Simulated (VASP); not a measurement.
# Ta4NiO11 (P1) in VASP: single point with PBEsol

Aim: the single point of Ta4NiO11 with PBEsol.

Everything below comes from runs of VASP 6.6.1. Logs are shortened: lines on timing, memory, paths and dates and some standing lists are left out, and cuts for length are marked.

**1. The cell of the first run**

The typed cell holds 16 atoms: a = 5.236 Å, b = 5.273 Å, c = 7.764 Å, α = 90.43°, β = 94.12°, γ = 90.56°.

**2. Single point, PBEsol, collinear spin, ferromagnetic start**

The input, INCAR:

```
PREC = Accurate
ENCUT = 520
EDIFF = 1E-6
ISMEAR = -1
SIGMA = 0.05
LREAL = Auto
LASPH = True
NELM = 150
ALGO = Normal
ISIF = 2
LWAVE = False
LCHARG = False
ISPIN = 2
MAGMOM = 0 0 0 0 1 0 0 0 0 0 0 0 0 0 0 0
LORBIT = 11
LMAXMIX = 4
GGA = PS
NBANDS = 78
KPAR = 4
```

The input, KPOINTS:

```
Automatic mesh
0
Gamma
  4 4 3
```

The input, POSCAR:

```
Ta4NiO11
1.0
    5.2362913774     -0.0048690034     -0.0416664007
   -0.0461454856      5.2732115347      0.0169393824
   -0.4963438723     -0.0877429474      7.7477579638
Ta Ni O
4 1 11
Direct
    0.5199430542      0.4622341414      0.5174801003
    0.5578299555      0.5340554148      0.9828931508
    0.0208750559      0.9871342587      0.5068830343
    0.0518955528      0.0300859637      0.0150854135
    0.0692864994      0.5804032269      0.2670220081
    0.9586867786      0.9332236140      0.2379579693
    0.2034339849      0.2858476934      0.4253574594
    0.2735639773      0.7204385326      0.0649274604
    0.3483664193      0.2372249010      0.0463233223
    0.3093312749      0.7572328554      0.4569759199
    0.4910232998      0.4419564875      0.7511628114
    0.6997735492      0.1587480788      0.4852632683
    0.7311625886      0.8368330896      0.9361273636
    0.8624638092      0.3661572208      0.0776474579
    0.8216035747      0.6520133241      0.4794802536
    0.0807706257      0.0164111972      0.7494130067
```

Potentials or basis: VASP PAW PBE potentials, release 64 (Ta_pv, Ni, O).

Started as:

```
$ cat potpaw_PBE.64/Ta_pv/POTCAR potpaw_PBE.64/Ni/POTCAR potpaw_PBE.64/O/POTCAR > POTCAR
$ mpirun -np 4 vasp_std > vasp.out
```

OUTCAR:

```text
PREC = Accurate
   ENCUT = 520
   EDIFF = 1E-6
   ISMEAR = -1
   LREAL = Auto
   LASPH = True
   NELM = 150
   ISIF = 2
   ISPIN = 2
   LORBIT = 11
   GGA = PS

 ion  position               nearest neighbor table
   1  0.520  0.462  0.517-  11 1.84  12 1.89  15 1.90  10 1.96   7 1.98   5 3.02   3 3.60
   2  0.558  0.534  0.983-  11 1.87  13 1.88  14 1.93   8 1.93   9 1.99
   3  0.021  0.987  0.507-  16 1.89  12 1.91   7 1.97  10 2.00  15 2.05   6 2.11   5 2.86   1 3.60

   4  0.052  0.030  0.015-   9 1.89   6 1.90  13 2.01   8 2.04  16 2.08  14 2.11   5 3.08
   5  0.069  0.580  0.267-   6 1.96  10 2.08  14 2.08   7 2.08   8 2.10  15 2.20   3 2.86   1 3.02
                             4 3.08
   6  0.959  0.933  0.238-   4 1.90   5 1.96   3 2.11
   7  0.203  0.286  0.425-   3 1.97   1 1.98   5 2.08
   8  0.274  0.720  0.065-   2 1.93   4 2.04   5 2.10
   9  0.348  0.237  0.046-   4 1.89   2 1.99
  10  0.309  0.757  0.457-   1 1.96   3 2.00   5 2.08
  11  0.491  0.442  0.751-   1 1.84   2 1.87
  12  0.700  0.159  0.485-   1 1.89   3 1.91
  13  0.731  0.837  0.936-   2 1.88   4 2.01
  14  0.862  0.366  0.078-   2 1.93   5 2.08   4 2.11
  15  0.822  0.652  0.479-   1 1.90   3 2.05   5 2.20
  16  0.081  0.016  0.749-   3 1.89   4 2.08

  LATTYP: Found a triclinic cell.
 ALAT       =     9.0476254622
 B/A-ratio  =     0.5787661564
 C/A-ratio  =     0.5828535528
 COS(alpha) =     0.0097056118
 COS(beta)  =     0.0120839989
 COS(gamma) =     0.5171041089

  Lattice vectors:

 A1 = (  -4.7399475051,   0.0926119508,  -7.7060915631)
 A2 = (  -5.2362913774,   0.0048690034,   0.0416664007)
 A3 = (  -0.0461454856,   5.2732115347,   0.0169393824)

Analysis of symmetry for initial positions (statically):
=====================================================================
 Subroutine PRICEL returns:
 Original cell was already a primitive cell.

 Routine SETGRP: Setting up the symmetry group for a
 triclinic supercell.

 Subroutine GETGRP returns: Found  1 space group operations
 (whereof  1 operations were pure point group operations)
 out of a pool of  2 trial point group operations.

The static configuration has the point symmetry C_1 .

Analysis of symmetry for dynamics (positions and initial velocities):
=====================================================================
 Subroutine PRICEL returns:
 Original cell was already a primitive cell.

 Routine SETGRP: Setting up the symmetry group for a
 triclinic supercell.

 Subroutine GETGRP returns: Found  1 space group operations
 (whereof  1 operations were pure point group operations)
 out of a pool of  2 trial point group operations.

The dynamic configuration has the point symmetry C_1 .

Analysis of structural, dynamic, and magnetic symmetry:
=====================================================================
 Subroutine PRICEL returns:
 Original cell was already a primitive cell.

 Routine SETGRP: Setting up the symmetry group for a
 triclinic supercell.

 Subroutine GETGRP returns: Found  1 space group operations
 (whereof  1 operations were pure point group operations)
 out of a pool of  2 trial point group operations.

The overall configuration has the point symmetry C_1 .

 Subroutine INISYM returns: Found  1 space group operations
 (whereof  1 operations are pure point group operations),
 and found     1 'primitive' translations

----------------------------------------------------------------------------------------

                                     Primitive cell

  volume of cell :     213.8285

  direct lattice vectors                    reciprocal lattice vectors
     5.236291377 -0.004869003 -0.041666401     0.191073925  0.001632693  0.012259241
    -0.046145486  5.273211535  0.016939382     0.000193519  0.189632510  0.002159975
    -0.496343872 -0.087742947  7.747757964     0.001027147 -0.000405824  0.129130803

  length of vectors
[... 93 lines left out ...]
   number of dos      NEDOS =    301   number of ions     NIONS =     16
   total plane-waves  NPLWV =  96000
   dimension x,y,z NGX =    40 NGY =   40 NGZ =   60
   dimension x,y,z NGXF=    80 NGYF=   80 NGZF=  120
   ions per type =               4   1  11
   NGX,Y,Z   is equivalent  to a cutoff of  12.70, 12.61, 12.85 a.u.
   NGXF,Y,Z  is equivalent  to a cutoff of  25.40, 25.22, 25.69 a.u.
 SYSTEM =  unknown system
   PREC   = accura    normal or accurate (medium, high low for compatibility)
   ISTART =      0    job   : 0-new  1-cont  2-samecut
   ICHARG =      2    charge: 1-file 2-atom 10-const
   ISPIN  =      2    spin polarized calculation?
   LNONCOLLINEAR =      F non collinear calculations
   LSORBIT =      F    spin-orbit coupling
   LASPH  =      T    aspherical Exc in radial PAW
   ENCUT  =  520.0 eV  38.22 Ry    6.18 a.u.   9.74  9.81 14.44*2*pi/ulx,y,z
   NELM   =    150;   NELMIN=  2; NELMDL= -5     # of ELM steps
   EDIFF  = 0.1E-05   stopping-criterion for ELM
   LREAL  =      T    real-space projection
   EDIFFG = 0.1E-04   stopping-criterion for IOM
   NSW    =      0    number of steps for IOM
   IBRION =     -1    ionic relax: 0-MD 1-quasi-New 2-CG
   NFREE  =      0    steps in history (QN), initial steepest desc. (CG)
   ISIF   =      2    stress and relaxation
   ISYM   =      2    0-nonsym 1-usesym 2-fastsym
   POTIM  = 0.5000    time-step for ionic-motion
   TEBEG  =    0.0;   TEEND  =   0.0 temperature during run
   PSTRESS=    0.0 pullay stress
   NELECT =     120.0000    total number of electrons
   NUPDOWN=      -1.0000    fix difference up-down
   EMIN   =  10.00;   EMAX   =-10.00  energy-range for DOS
   EFERMI =   0.00;   METHOD = LEGACY
   ISMEAR =    -1;   SIGMA  =   0.05  broadening in eV -4-tet -1-fermi 0-gaus
   EFERMI_NEDOS =   21; number of points for ismear=-14 and -15
   IALGO  =     38    algorithm
   IMIX   =      4    mixing-type and parameters
     AMIX     =   0.40;   BMIX     =  1.00
     AMIX_MAG =   1.60;   BMIX_MAG =  1.00
  volume/ion in A,a.u.               =      13.36        90.19
  Fermi-wavevector in a.u.,A,eV,Ry     =   1.350351  2.551794 24.809518  1.823448
  Thomas-Fermi vector in A             =   2.477863
   LORBIT       =     11    0 simple, 1 ext, 2 COOP (PROOUT), +10 PAW based schemes
   GGA     = PS    functional components
   LHFCALC =     F    Hartree Fock is set to
   AEXX    =    0.0000 exact exchange contribution
   IVDW    =     0    specifies the selected vdW correction
   LEPSILON=     F    determine dielectric tensor
   LRPA    =     F    only Hartree local field effects (RPA)
 spin polarized calculation
  energy-cutoff  :      520.00
  volume of cell :      213.83
 maximum number of plane-waves:      5782
 NGX is ok and might be reduce to    40

 number of electron     120.0000017 magnetization       0.2438524

 number of electron     120.0000016 magnetization      -0.5684395

 Free energy of the ion-electron system (eV)
  ---------------------------------------------------
  ext. energy  EPLUGINS =         0.00000000
  ---------------------------------------------------
  free energy    TOTEN  =      -152.16950120 eV

  energy without entropy =     -152.12519194  energy(sigma->0) =     -152.14734657

 E-fermi :   2.5071     XC(G=0): -10.3893

 val. band max:        2.4774942733   @ k =   0.2500   0.0000   0.3333
 cond. band min:       2.5118518134   @ k =  -0.0000   0.5000  -0.0000
 fundamental gap:      0.0343575400
 Fermi energy:         2.5071161279

 spin component 1

 k-point     1 :       0.0000    0.0000    0.0000
  band No.  band energies     occupation
      1     -33.3221      1.00000
      2     -33.1290      1.00000
      3     -33.0572      1.00000
      4     -33.0407      1.00000
      5     -32.9852      1.00000
      6     -32.9375      1.00000
[... 1789 lines left out ...]
     71       6.6256      0.00000
     72       6.8326      0.00000

 [... further k-points ...]

 spin component 2

 k-point     1 :       0.0000    0.0000    0.0000
  band No.  band energies     occupation
      1     -33.3218      1.00000
      2     -33.1290      1.00000
      3     -33.0578      1.00000
      4     -33.0411      1.00000
      5     -32.9907      1.00000
      6     -32.9409      1.00000
[... 1789 lines left out ...]
     71       6.6164      0.00000
     72       6.8227      0.00000

 [... further k-points ...]

 [bands above 72 left out]

------------------------ aborting loop because EDIFF is reached ----------------------------------------

  FORCE on cell =-STRESS in cart. coord.  units (eV):
  Direction    XX          YY          ZZ          XY          YZ          ZX
  --------------------------------------------------------------------------------------
  -------------------------------------------------------------------------------------
  Total        1.1128482      1.0735873      1.0219718      0.1082979     -0.0642789     -0.0719893
  in kB        8.3383652      8.0441903      7.6574446      0.8114564     -0.4816297     -0.5394024
  external PRESSURE =       8.0133333 kB  Pullay stress =       0.0000000 kB

 VOLUME and BASIS-vectors are now :
 -----------------------------------------------------------------------------
  energy-cutoff  :      520.00
  volume of cell :      213.83
      direct lattice vectors                 reciprocal lattice vectors
     5.236291377 -0.004869003 -0.041666401     0.191073925  0.001632693  0.012259241
    -0.046145486  5.273211535  0.016939382     0.000193519  0.189632510  0.002159975
    -0.496343872 -0.087742947  7.747757964     0.001027147 -0.000405824  0.129130803

 POSITION                                       TOTAL-FORCE (eV/Angst)
 -----------------------------------------------------------------------------------
      2.44440      2.38952      3.99548        -0.095821     -0.017039     -0.145470
      2.40846      2.72723      7.60102         0.007794     -0.119346      0.071894
     -0.18783      5.16079      3.94306         0.037703     -0.026931     -0.087843
      0.26286      0.15707      0.11523        -0.071012      0.069549     -0.161821
      0.20349      3.03682      2.07577        -0.038735      0.023440      0.022717
      4.85879      4.89554      1.81950        -0.011234     -0.071875      0.104223
[... 8 lines left out ...]
      4.03408      3.39213      3.69171         0.107598      0.071909     -0.042643
      0.05021      0.02039      5.80318         0.015875      0.005643      0.119637
 -----------------------------------------------------------------------------------
    total drift:                               -0.010358     -0.012554      0.008152

  FREE ENERGIE OF THE ION-ELECTRON SYSTEM (eV)
  ---------------------------------------------------
  free  energy   TOTEN  =      -152.1695011970 eV

  energy  without entropy=     -152.1251919441  energy(sigma->0) =     -152.14734657

 total charge

# of ion       s       p       d       tot
------------------------------------------
    1        0.374   6.364   2.288   9.026
    2        0.368   6.351   2.267   8.986
    3        0.352   6.353   2.138   8.844
    4        0.344   6.335   2.099   8.779
    5        0.326   0.414   8.265   9.005
    6        1.567   3.505   0.000   5.072
[... 8 lines left out ...]
   15        1.564   3.490   0.000   5.053
   16        1.564   3.463   0.000   5.027
--------------------------------------------------
tot         18.983  64.275  17.058 100.315

 magnetization (x)

# of ion       s       p       d       tot
------------------------------------------
    1        0.000  -0.000   0.001   0.001
    2        0.000   0.000  -0.001  -0.001
    3       -0.000  -0.000  -0.005  -0.006
    4       -0.000  -0.000  -0.010  -0.010
    5       -0.000  -0.002  -0.412  -0.414
    6       -0.003  -0.059   0.000  -0.061
[... 8 lines left out ...]
   15        0.001   0.014   0.000   0.015
   16        0.000   0.000   0.000   0.000
--------------------------------------------------
tot         -0.008  -0.106  -0.426  -0.540
```

Run time: 28 min. Hardware: 4 MPI ranks of Oxide Virtual Turin-like, shared host; peak memory 0.72 GiB.

What came out:

| Item | Value |
| --- | --- |
| Free energy | -152.1695 eV |
| Pressure | 0.8 GPa |
| Largest force | 0.190 eV/Å |
| Net moment | -0.57 μB per cell |
| Site moments | Ta +0.00, -0.00, -0.01 (each value once); Ni -0.41; O -0.06, -0.04, +0.03, -0.00, +0.00, -0.02, +0.01 (each value once) μB |
| Valence electrons inside the program's atomic spheres | Ta 9.03, 8.99, 8.84, 8.78; Ni 9.01; O 5.07, 5.06, 5.04, 5.12, 5.09, 5.03, 5.05 (each value once) |

Forces in eV/Å, atoms in the order of the input:
```
Ta  -0.096 -0.017 -0.145
Ta   0.008 -0.119  0.072
Ta   0.038 -0.027 -0.088
Ta  -0.071  0.070 -0.162
Ni  -0.039  0.023  0.023
O   -0.011 -0.072  0.104
O   -0.041  0.008 -0.039
O   -0.091  0.016  0.103
O    0.070  0.016  0.038
O    0.017  0.036 -0.013
O   -0.030 -0.036  0.045
O   -0.006 -0.070 -0.020
O    0.040  0.111 -0.041
O    0.089 -0.016  0.046
O    0.108  0.072 -0.043
O    0.016  0.006  0.120
```

Caveat: the PAW data sets were made with another functional, which shifts forces and pressure a little; spin-orbit coupling is left out, which moves the levels of the heavy elements; a cell with one magnetic atom can't hold antiferromagnetic order, which such compounds often take; semilocal functionals often make such compounds metallic where correlation or magnetic order opens a gap, which also shifts bond lengths. With open d or f shells a metallic result of PBEsol can be an artefact of self-interaction; +U or a hybrid may open a gap.
